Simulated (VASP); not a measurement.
# Mg5Te3 (Pm-3m) in VASP: notebook

The runs below take Mg5Te3 through single point, relaxation of cell and atoms, with PBE.

All numbers are computed with VASP 6.6.1; they aren't measurements. Logs are shortened: lines on timing, memory, paths and dates and some standing lists are left out, and cuts for length are marked.

**1. The cell of the first run**

It takes space group Pm-3m (No. 221, cubic). The conventional cell has a = 6.008 Å, b = 6.008 Å, c = 6.008 Å, α = 90.00°, β = 90.00°, γ = 90.00°. Mg (site symmetry 4/mmm) has 2 Mg at 3.00 Å and 4 Te at 3.00 Å within 4.0 Å. Mg (site symmetry m-3m) has 6 Te at 3.00 Å within 4.0 Å. Within 4.0 Å of Mg (site symmetry m-3m) lie 6 Mg at 3.00 Å. Within 4.0 Å of Te (site symmetry 4/mmm) lie 6 Mg at 3.00 Å.

The cell was generated, and may not be a known phase.

**2. Single point, PBE**

The input, INCAR:

```
SYSTEM = Mg5Te3
PREC = Accurate ; ENCUT = 600
EDIFF = 1E-6 ; ISMEAR = 0
SIGMA = 0.2 ; LREAL = .FALSE.
LASPH = .TRUE. ; NELM = 120
ALGO = Normal ; ISIF = 2
LWAVE = .FALSE. ; LCHARG = .FALSE.
GGA = PE ; NBANDS = 24
GGA_COMPAT = .FALSE.
```

The input, KPOINTS:

```
Automatic mesh
0
G
  3 3 3
  0 0 0
```

The input, POSCAR:

```
Mg5Te3
1.0
    6.0075644086      0.0000000000      0.0000000000
    0.0000000000      6.0075644086      0.0000000000
    0.0000000000      0.0000000000      6.0075644086
Mg Te
5 3
Direct
    0.5000000000      0.0000000000      0.0000000000
    0.0000000000      0.5000000000      0.0000000000
    0.0000000000      0.0000000000      0.5000000000
    0.5000000000      0.5000000000      0.5000000000
    0.0000000000      0.0000000000      0.0000000000
    0.0000000000      0.5000000000      0.5000000000
    0.5000000000      0.0000000000      0.5000000000
    0.5000000000      0.5000000000      0.0000000000
```

Potentials or basis: VASP PAW PBE potentials, release 64 (Mg, Te).

Command:

```
$ cat potpaw_PBE.64/Mg/POTCAR potpaw_PBE.64/Te/POTCAR > POTCAR
$ mpirun -np 1 vasp_std > vasp.out
```

OUTCAR:

```text
SYSTEM = Mg5Te3
   PREC = Accurate
   ENCUT = 600
   EDIFF = 1E-6
   ISMEAR = 0
   LREAL = .FALSE.
   LASPH = .TRUE.
   NELM = 120
   ISIF = 2
   GGA = PE

 ion  position               nearest neighbor table
   1  0.500  0.000  0.000-   5 3.00   7 3.00   8 3.00   7 3.00   8 3.00   5 3.00
   2  0.000  0.500  0.000-   5 3.00   6 3.00   8 3.00   6 3.00   5 3.00   8 3.00
   3  0.000  0.000  0.500-   5 3.00   6 3.00   7 3.00   5 3.00   6 3.00   7 3.00
   4  0.500  0.500  0.500-   6 3.00   7 3.00   8 3.00   8 3.00   7 3.00   6 3.00
   5  0.000  0.000  0.000-   1 3.00   2 3.00   3 3.00   3 3.00   2 3.00   1 3.00
   6  0.000  0.500  0.500-   2 3.00   3 3.00   4 3.00   2 3.00   3 3.00   4 3.00
   7  0.500  0.000  0.500-   1 3.00   3 3.00   4 3.00   1 3.00   4 3.00   3 3.00
   8  0.500  0.500  0.000-   1 3.00   2 3.00   4 3.00   4 3.00   1 3.00   2 3.00

  LATTYP: Found a simple cubic cell.
 ALAT       =     6.0075644086

  Lattice vectors:

 A1 = (   6.0075644086,   0.0000000000,   0.0000000000)
 A2 = (   0.0000000000,   6.0075644086,   0.0000000000)
 A3 = (   0.0000000000,   0.0000000000,   6.0075644086)

Analysis of symmetry for initial positions (statically):
=====================================================================
 Subroutine PRICEL returns:
 Original cell was already a primitive cell.

 Routine SETGRP: Setting up the symmetry group for a
 simple cubic supercell.

 Subroutine GETGRP returns: Found 48 space group operations
 (whereof 48 operations were pure point group operations)
 out of a pool of 48 trial point group operations.

The static configuration has the point symmetry O_h .

Analysis of symmetry for dynamics (positions and initial velocities):
=====================================================================
 Subroutine PRICEL returns:
 Original cell was already a primitive cell.

 Routine SETGRP: Setting up the symmetry group for a
 simple cubic supercell.

 Subroutine GETGRP returns: Found 48 space group operations
 (whereof 48 operations were pure point group operations)
 out of a pool of 48 trial point group operations.

The dynamic configuration has the point symmetry O_h .

 Subroutine INISYM returns: Found 48 space group operations
 (whereof 48 operations are pure point group operations),
 and found     1 'primitive' translations

----------------------------------------------------------------------------------------

                                     Primitive cell

  volume of cell :     216.8180

  direct lattice vectors                    reciprocal lattice vectors
     6.007564409  0.000000000  0.000000000     0.166456809  0.000000000  0.000000000
     0.000000000  6.007564409  0.000000000     0.000000000  0.166456809  0.000000000
     0.000000000  0.000000000  6.007564409     0.000000000  0.000000000  0.166456809

  length of vectors
     6.007564409  6.007564409  6.007564409     0.166456809  0.166456809  0.166456809

  position of ions in fractional coordinates (direct lattice)
     0.500000000  0.000000000  0.000000000
     0.000000000  0.500000000  0.000000000
     0.000000000  0.000000000  0.500000000
     0.500000000  0.500000000  0.500000000
     0.000000000  0.000000000  0.000000000
     0.000000000  0.500000000  0.500000000
     0.500000000  0.000000000  0.500000000
     0.500000000  0.500000000  0.000000000

  ion indices of the primitive-cell ions
   primitive index   ion index
                 1           1
                 2           2
                 3           3
                 4           4
                 5           5
                 6           6
                 7           7
                 8           8

----------------------------------------------------------------------------------------

 KPOINTS: Automatic mesh

Automatic generation of k-mesh.
 Grid dimensions read from file:
 generate k-points for:    3    3    3

 Generating k-lattice:

  Cartesian coordinates                     Fractional coordinates (reciprocal lattice)
     0.055485603  0.000000000  0.000000000     0.333333333  0.000000000  0.000000000
     0.000000000  0.055485603  0.000000000     0.000000000  0.333333333  0.000000000
     0.000000000  0.000000000  0.055485603     0.000000000  0.000000000  0.333333333

  Length of vectors
     0.055485603  0.055485603  0.055485603

  Shift w.r.t. Gamma in fractional coordinates (k-lattice)
     0.000000000  0.000000000  0.000000000

 Subroutine IBZKPT returns following result:
 ===========================================

 Found      4 irreducible k-points:

 Following reciprocal coordinates:
            Coordinates               Weight
  0.000000  0.000000  0.000000      1.000000
  0.333333  0.000000  0.000000      6.000000
  0.333333  0.333333  0.000000     12.000000
  0.333333  0.333333  0.333333      8.000000
   k-points           NKPTS =      4   k-points in BZ     NKDIM =      4   number of bands    NBANDS=     24
   number of dos      NEDOS =    301   number of ions     NIONS =      8
   total plane-waves  NPLWV = 110592
   dimension x,y,z NGX =    48 NGY =   48 NGZ =   48
   dimension x,y,z NGXF=    96 NGYF=   96 NGZF=   96
   ions per type =               5   3
   NGX,Y,Z   is equivalent  to a cutoff of  13.28, 13.28, 13.28 a.u.
   NGXF,Y,Z  is equivalent  to a cutoff of  26.57, 26.57, 26.57 a.u.
 SYSTEM =  Mg5Te3
   PREC   = accura    normal or accurate (medium, high low for compatibility)
   ISTART =      0    job   : 0-new  1-cont  2-samecut
   ICHARG =      2    charge: 1-file 2-atom 10-const
   ISPIN  =      1    spin polarized calculation?
   LNONCOLLINEAR =      F non collinear calculations
   LSORBIT =      F    spin-orbit coupling
   LASPH  =      T    aspherical Exc in radial PAW
   ENCUT  =  600.0 eV  44.10 Ry    6.64 a.u.  12.00 12.00 12.00*2*pi/ulx,y,z
   NELM   =    120;   NELMIN=  2; NELMDL= -5     # of ELM steps
   EDIFF  = 0.1E-05   stopping-criterion for ELM
   LREAL  =      F    real-space projection
   EDIFFG = 0.1E-04   stopping-criterion for IOM
   NSW    =      0    number of steps for IOM
   IBRION =     -1    ionic relax: 0-MD 1-quasi-New 2-CG
   NFREE  =      0    steps in history (QN), initial steepest desc. (CG)
   ISIF   =      2    stress and relaxation
   ISYM   =      2    0-nonsym 1-usesym 2-fastsym
   POTIM  = 0.5000    time-step for ionic-motion
   TEBEG  =    0.0;   TEEND  =   0.0 temperature during run
   PSTRESS=    0.0 pullay stress
   NELECT =      28.0000    total number of electrons
   NUPDOWN=      -1.0000    fix difference up-down
   EMIN   =  10.00;   EMAX   =-10.00  energy-range for DOS
   EFERMI =   0.00;   METHOD = LEGACY
   ISMEAR =     0;   SIGMA  =   0.20  broadening in eV -4-tet -1-fermi 0-gaus
   EFERMI_NEDOS =   21; number of points for ismear=-14 and -15
   IALGO  =     38    algorithm
   IMIX   =      4    mixing-type and parameters
     AMIX     =   0.40;   BMIX     =  1.00
     AMIX_MAG =   1.60;   BMIX_MAG =  1.00
  volume/ion in A,a.u.               =      27.10       182.89
  Fermi-wavevector in a.u.,A,eV,Ry     =   0.827489  1.563728  9.316434  0.684739
  Thomas-Fermi vector in A             =   1.939702
   LORBIT       =      0    0 simple, 1 ext, 2 COOP (PROOUT), +10 PAW based schemes
   GGA     = PE    functional components
   LHFCALC =     F    Hartree Fock is set to
   AEXX    =    0.0000 exact exchange contribution
   IVDW    =     0    specifies the selected vdW correction
   LEPSILON=     F    determine dielectric tensor
   LRPA    =     F    only Hartree local field effects (RPA)
 non-spin polarized calculation
 Gauss-broadening in eV      SIGMA  =   0.20
  energy-cutoff  :      600.00
  volume of cell :      216.82
 maximum number of plane-waves:      7241
 NGX is ok and might be reduce to    48

 number of electron      28.0000001 magnetization

 Free energy of the ion-electron system (eV)
  ---------------------------------------------------
  ext. energy  EPLUGINS =         0.00000000
  ---------------------------------------------------
  free energy    TOTEN  =       -19.91163421 eV

  energy without entropy =      -19.81638776  energy(sigma->0) =      -19.86401098

 E-fermi :   4.4123     XC(G=0):  -8.7279

 val. band max:        4.3319499794   @ k =   0.0000   0.0000   0.0000
 cond. band min:       4.4649415148   @ k =   0.3333   0.3333   0.3333
 fundamental gap:      0.1329915354
 Fermi energy:         4.4122539279

 k-point     1 :       0.0000    0.0000    0.0000
  band No.  band energies     occupation
      1      -7.6371      2.00000
      2      -6.5438      2.00000
      3      -6.5438      2.00000
      4      -0.1993      2.00000
      5      -0.1993      2.00000
      6      -0.1993      2.00000
[... 16 lines left out ...]
     23       8.4910      0.00000
     24       9.5616      0.00000

 k-point     2 :       0.3333    0.0000    0.0000
  band No.  band energies     occupation
      1      -7.4254      2.00000
      2      -6.8059      2.00000
      3      -6.5189      2.00000
      4      -0.4854      2.00000
      5       0.1196      2.00000
      6       0.1196      2.00000
[... 16 lines left out ...]
     23       8.5119      0.00000
     24       8.5119      0.00000

 k-point     3 :       0.3333    0.3333    0.0000
  band No.  band energies     occupation
      1      -7.2326      2.00000
      2      -6.8200      2.00000
      3      -6.6770      2.00000
      4      -0.9311      2.00000
      5      -0.0721      2.00000
      6       0.4147      2.00000
[... 16 lines left out ...]
     23       8.8003      0.00000
     24       8.8295      0.00000

 k-point     4 :       0.3333    0.3333    0.3333
  band No.  band energies     occupation
      1      -7.0824      2.00000
      2      -6.7864      2.00000
      3      -6.7864      2.00000
      4      -0.9852      2.00000
      5      -0.5367      2.00000
      6      -0.4330      2.00000
[... 16 lines left out ...]
     23       8.4086      0.00000
     24       8.4086      0.00000

------------------------ aborting loop because EDIFF is reached ----------------------------------------

  FORCE on cell =-STRESS in cart. coord.  units (eV):
  Direction    XX          YY          ZZ          XY          YZ          ZX
  --------------------------------------------------------------------------------------
  -------------------------------------------------------------------------------------
  Total        0.5845956      0.5845956      0.5845956      0.0000000      0.0000000      0.0000000
  in kB        4.3198715      4.3198715      4.3198715      0.0000000      0.0000000      0.0000000
  external PRESSURE =       4.3198715 kB  Pullay stress =       0.0000000 kB

 VOLUME and BASIS-vectors are now :
 -----------------------------------------------------------------------------
  energy-cutoff  :      600.00
  volume of cell :      216.82
      direct lattice vectors                 reciprocal lattice vectors
     6.007564409  0.000000000  0.000000000     0.166456809  0.000000000  0.000000000
     0.000000000  6.007564409  0.000000000     0.000000000  0.166456809  0.000000000
     0.000000000  0.000000000  6.007564409     0.000000000  0.000000000  0.166456809

 POSITION                                       TOTAL-FORCE (eV/Angst)
 -----------------------------------------------------------------------------------
      3.00378      0.00000      0.00000         0.000000      0.000000      0.000000
      0.00000      3.00378      0.00000         0.000000      0.000000      0.000000
      0.00000      0.00000      3.00378         0.000000      0.000000      0.000000
      3.00378      3.00378      3.00378         0.000000      0.000000      0.000000
      0.00000      0.00000      0.00000         0.000000      0.000000      0.000000
      0.00000      3.00378      3.00378         0.000000      0.000000      0.000000
      3.00378      0.00000      3.00378         0.000000      0.000000      0.000000
      3.00378      3.00378      0.00000         0.000000      0.000000      0.000000
 -----------------------------------------------------------------------------------
    total drift:                               -0.000000      0.000000     -0.000000

  FREE ENERGIE OF THE ION-ELECTRON SYSTEM (eV)
  ---------------------------------------------------
  free  energy   TOTEN  =       -19.9116342127 eV

  energy  without entropy=      -19.8163877573  energy(sigma->0) =      -19.86401098
```

Wall time 37 s (1 thread of Intel Xeon 8481C, shared host); peak memory 0.32 GiB.

Results:

```yaml
Free_energy: -19.9116 eV
Pressure: 0.4 GPa
Band_gap_on_the_k_mesh: zero (bands 14 and 15 overlap by 0.49 eV)
```

Caveat: semilocal functionals underestimate gaps, and a narrow one can read as zero; spin-orbit coupling is left out, which moves the levels of the heavy elements.

**3. Relaxation of cell and atoms, PBE**

This run uses another cell than the first one, of 22.58 Å³/atom.

The input, INCAR:

```
SYSTEM = Mg5Te3
PREC = Accurate
ENCUT = 600
EDIFF = 1E-7
ISMEAR = 0
SIGMA = 0.2
LREAL = .FALSE.
LASPH = .TRUE.
NELM = 120
ALGO = Normal
ISIF = 3
LWAVE = .FALSE.
LCHARG = .FALSE.
GGA = PE
IBRION = 2
NSW = 36
EDIFFG = -0.08
GGA_COMPAT = .FALSE.
NELMIN = 4
```

KPOINTS is that of step 2.

Edit POSCAR of step 2 so:

```diff
@@ -2,5 +2,5 @@
 1.0
-    6.0075644086      0.0000000000      0.0000000000
-    0.0000000000      6.0075644086      0.0000000000
-    0.0000000000      0.0000000000      6.0075644086
+    5.6525240500      0.0000000000      0.0000000000
+    0.0000000000      5.6525240500      0.0000000000
+    0.0000000000      0.0000000000      5.6525240500
 Mg Te
```

Potentials or basis: VASP PAW PBE potentials, release 64 (Mg, Te).

Command:

```
$ cat potpaw_PBE.64/Mg/POTCAR potpaw_PBE.64/Te/POTCAR > POTCAR
$ mpirun -np 1 vasp_std > vasp.out
```

Run time: 56 s. Hardware: 1 thread of Intel Xeon 8481C, shared host; peak memory 0.33 GiB.

It converged, with:

| Item | Value |
| --- | --- |
| Free energy | -19.9129 eV |
| Relaxed volume | 27.64 Å³/atom |
| Relaxed cell | a = 6.047 Å, b = 6.047 Å, c = 6.047 Å, α = 90.00°, β = 90.00°, γ = 90.00° |
| Space group after relaxing (to 0.1 Å) | Pm-3m (No. 221) |
| Energy gained by relaxing | 131.5 meV/atom |
| Ionic steps | 2 |
| Pressure after relaxing | -0.3 GPa |
| Band gap on the k mesh | zero (bands 14 and 15 overlap by 0.51 eV) |

Step by step:
| step | energy change (eV) | largest force (eV/Å) | pressure (GPa) | volume (Å³) |
| --- | --- | --- | --- | --- |
| 1 | 0.0000 | 0.0000 | 10.26 | 180.60 |
| 2 | -1.0516 | 0.0000 | -0.27 | 221.10 |

Final structure:
```yaml
crystal:
  lattice:
    - [6.04686, 0.00000, 0.00000]
    - [0.00000, 6.04686, 0.00000]
    - [0.00000, 0.00000, 6.04686]
  atoms:
    - { symbol: Mg, position: [0.50000, 0.00000, 0.00000] }
    - { symbol: Mg, position: [0.00000, 0.50000, 0.00000] }
    - { symbol: Mg, position: [0.00000, 0.00000, 0.50000] }
    - { symbol: Mg, position: [0.50000, 0.50000, 0.50000] }
    - { symbol: Mg, position: [0.00000, 0.00000, 0.00000] }
    - { symbol: Te, position: [0.00000, 0.50000, 0.50000] }
    - { symbol: Te, position: [0.50000, 0.00000, 0.50000] }
    - { symbol: Te, position: [0.50000, 0.50000, 0.00000] }
```

Levels at points of the mesh, in eV from the Fermi level:
```tsv
k point	band 11	band 12	band 13	band 14	band 15	band 16	band 17	band 18
(0.00, 0.00, 0.00)	-1.85	-1.85	-1.85	-0.47	-0.47	-0.12	1.55	1.55
```

Caveat: the k points lie up to 0.35 Å⁻¹ apart in the final cell, too coarse for converged energies and pressures of a metal; the volume moved by over 15 % at a fixed basis, so the end points are rough; semilocal functionals underestimate gaps, and a narrow one can read as zero; spin-orbit coupling is left out, which moves the levels of the heavy elements.

The gap in the log of VASP goes by the Fermi energy; the results here count the filled bands.